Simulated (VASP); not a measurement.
Write the native input for VASP 6.6.1 that does the following.

- Task: single point
- Functional: r2SCAN
- Potentials or basis: VASP PAW PBE potentials, release 64 (Al, O, H)
- Cutoff: 580 eV
- k mesh: 1 × 1 × 1, shifted
- Occupations: fermi-dirac, width 0.05 eV
- Spin: collinear spin
- Dipole correction: no
- Further INCAR settings: LREAL = Auto; ALGO = Normal; EDIFF = 1e-06; NBANDS = 124; ISYM = 0

Al16HO23 (a cell with a defect):

```
Al O H
1.0
     2.38697    1.37811    4.33786
    -4.77393    2.75623    8.67572
     0.00000   -5.51246    8.67572
Al O H
16 23 1
Direct
  0.85689 0.42517 0.92567
  0.84719 0.92201 0.42800
  0.34705 0.67083 0.68454
  0.64862 0.82191 0.82229
  0.84766 0.92385 0.92681
  0.34407 0.17095 0.18169
  0.14538 0.06988 0.07649
  0.63516 0.32194 0.32316
  0.83756 0.42649 0.42099
  0.34642 0.17349 0.67737
  0.34737 0.67677 0.16938
  0.13955 0.07336 0.57474
  0.14311 0.57108 0.07553
  0.64673 0.31639 0.83905
  0.64352 0.81841 0.32593
  0.15496 0.56981 0.56346
  0.55110 0.96811 0.62616
  0.74564 0.71365 0.52985
  0.24871 0.77772 0.96977
  0.95795 0.61976 0.77539
  0.44532 0.52799 0.88055
  0.93807 0.12057 0.28092
  0.74611 0.21735 0.03305
  0.43956 0.02269 0.37823
  0.93841 0.12334 0.78027
  0.93659 0.62565 0.27158
  0.74211 0.21871 0.52807
  0.74882 0.72007 0.02508
  0.05213 0.87345 0.72243
  0.55434 0.46897 0.12296
  0.23665 0.27550 0.47436
  0.05014 0.37177 0.22285
  0.55129 0.96835 0.12717
  0.44045 0.02566 0.87607
  0.42746 0.52573 0.36468
  0.06452 0.37089 0.72509
  0.05076 0.87144 0.22416
  0.24558 0.27322 0.97818
  0.24827 0.77136 0.47504
  0.56283 0.45912 0.66155
```

These files were run (other wordings do the same):

POSCAR

```
Al16HO23
1.0
    2.3869660000      1.3781150000      4.3378590000
   -4.7739310000      2.7562300000      8.6757180000
    0.0000000000     -5.5124610000      8.6757180000
Al O H
16 23 1
Direct
    0.8568930000      0.4251680000      0.9256720000
    0.8471860000      0.9220120000      0.4280000000
    0.3470480000      0.6708260000      0.6845350000
    0.6486190000      0.8219070000      0.8222870000
    0.8476610000      0.9238450000      0.9268060000
    0.3440710000      0.1709450000      0.1816910000
    0.1453750000      0.0698780000      0.0764930000
    0.6351550000      0.3219370000      0.3231560000
    0.8375570000      0.4264860000      0.4209860000
    0.3464180000      0.1734930000      0.6773670000
    0.3473690000      0.6767740000      0.1693820000
    0.1395540000      0.0733560000      0.5747400000
    0.1431080000      0.5710830000      0.0755340000
    0.6467280000      0.3163930000      0.8390510000
    0.6435170000      0.8184060000      0.3259260000
    0.1549560000      0.5698080000      0.5634620000
    0.5511020000      0.9681060000      0.6261640000
    0.7456350000      0.7136540000      0.5298470000
    0.2487060000      0.7777240000      0.9697730000
    0.9579500000      0.6197640000      0.7753890000
    0.4453240000      0.5279910000      0.8805510000
    0.9380720000      0.1205660000      0.2809240000
    0.7461050000      0.2173460000      0.0330520000
    0.4395600000      0.0226900000      0.3782320000
    0.9384140000      0.1233420000      0.7802690000
    0.9365850000      0.6256550000      0.2715750000
    0.7421100000      0.2187120000      0.5280710000
    0.7488240000      0.7200680000      0.0250810000
    0.0521320000      0.8734450000      0.7224300000
    0.5543400000      0.4689740000      0.1229610000
    0.2366540000      0.2755020000      0.4743550000
    0.0501370000      0.3717740000      0.2228490000
    0.5512890000      0.9683480000      0.1271670000
    0.4404480000      0.0256550000      0.8760720000
    0.4274590000      0.5257300000      0.3646770000
    0.0645190000      0.3708950000      0.7250870000
    0.0507570000      0.8714370000      0.2241560000
    0.2455790000      0.2732180000      0.9781760000
    0.2482700000      0.7713630000      0.4750440000
    0.5628330000      0.4591160000      0.6615510000
```

INCAR.step1

```
PREC = Accurate
ENCUT = 580
ISMEAR = -1
SIGMA = 0.05
LREAL = Auto
LASPH = True
NELM = 200
ISPIN = 2
MAGMOM = 0 0 0.111 0 0 0 0 0 0.111 0.111 0 0 0 0.111 0 0.111 0 0 0 0 0 0 0 0 0 0 0.111 0 0 0 0 0 0 0 0 0.111 0 0.111 0 0.111
ISYM = 0
NBANDS = 124
GGA = PE
ALGO = Normal
EDIFF = 1E-5
LWAVE = True
LCHARG = False
GGA_COMPAT = False
```

INCAR.step2

```
PREC = Accurate
ENCUT = 580
EDIFF = 1E-6
ISMEAR = -1
SIGMA = 0.05
LREAL = Auto
LASPH = True
NELM = 200
ALGO = Normal
ISIF = 2
LWAVE = False
LCHARG = False
ISPIN = 2
MAGMOM = 0 0 0.111 0 0 0 0 0 0.111 0.111 0 0 0 0.111 0 0.111 0 0 0 0 0 0 0 0 0 0 0.111 0 0 0 0 0 0 0 0 0.111 0 0.111 0 0.111
LORBIT = 11
METAGGA = R2SCAN
LMIXTAU = True
ISYM = 0
NBANDS = 124
ISTART = 1
GGA_COMPAT = False
```

KPOINTS

```
Automatic mesh
0
Gamma
  1 1 1
  0.25 0.25 0.25
```

Potentials or basis: VASP PAW PBE potentials, release 64 (Al, O, H).

Command:

```console
$ cat potpaw_PBE.64/Al/POTCAR potpaw_PBE.64/O/POTCAR potpaw_PBE.64/H/POTCAR > POTCAR
$ cp INCAR.step1 INCAR
$ mpirun -np 1 vasp_std > vasp.out
$ cp INCAR.step2 INCAR
$ mpirun -np 1 vasp_std > vasp.out
```

It gave:

```
Pressure                                              : -0.1 GPa
Largest force                                         : 0.297 eV/Å
Band gap on the k mesh                                : 1.93 eV
Net moment                                            : 1.00 μB per cell
Site moments                                          : Al +0.00, -0.00, +0.13, +0.01, +0.06 (each value once); O +0.00, -0.00, +0.03, +0.02, +0.01, +0.07 (each value once); H +0.02 μB
Valence electrons inside the program's atomic spheres : Al 0.71, 0.69, 0.70, 0.72, 0.74 (each value once); O 5.22, 5.21, 5.23, 5.24, 5.20 (each value once); H 0.62
```

Caveat: the k points lie up to 1.23 Å⁻¹ apart, too coarse for converged energies, forces and pressures; the PAW data sets were made with another functional, which shifts forces and pressure a little.

Wall time 17 min on 1 thread of Oxide Virtual Turin-like Processor, with other jobs on the host, peak memory 0.94 GiB.
